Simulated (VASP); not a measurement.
A run of VASP 6.6.1 is set up as follows.

Contents of INCAR:

```
SYSTEM = PC
ALGO = Normal ; EDIFF = 1E-6
ENCUT = 600 ; GGA = PE
GGA_COMPAT = .FALSE. ; ISIF = 2
ISMEAR = 0 ; LASPH = .TRUE.
LCHARG = .FALSE. ; LREAL = .FALSE.
LWAVE = .FALSE. ; NBANDS = 12
NELM = 120 ; PREC = Accurate
SIGMA = 0.1
```

KPOINTS

```
k-points
0
G
  22 22 22
  0 0 0
```

Contents of POSCAR:

```
PC
1.0
    0.0000000000      2.0820641833      2.0820641833
    2.0820641833      0.0000000000      2.0820641833
    2.0820641833      2.0820641833      0.0000000000
P C
1 1
Direct
    0.0000000000      0.0000000000      0.0000000000
    0.5000000000      0.5000000000      0.5000000000
```

Potentials or basis: VASP PAW PBE potentials, release 64 (P, C).

Command:

```bash
$ cat potpaw_PBE.64/P/POTCAR potpaw_PBE.64/C/POTCAR > POTCAR
$ mpirun -np 1 vasp_std > vasp.out
```

(1) Estimate the pressure.

(2) What does it give for the band gap on the k mesh?

## Answers

(1) -0.4 GPa.

(2) zero (an odd number of electrons rules out a gap without spin polarisation).

Caveat: an odd number of electrons without spin polarisation forces a metal; a magnetic or distorted state may lie lower.

Cost: the PBE single point behind this (2 atoms in its input) needed 53 s on one MPI rank of Intel Xeon (Emerald Rapids). The host was shared with other jobs, which can slow a run.
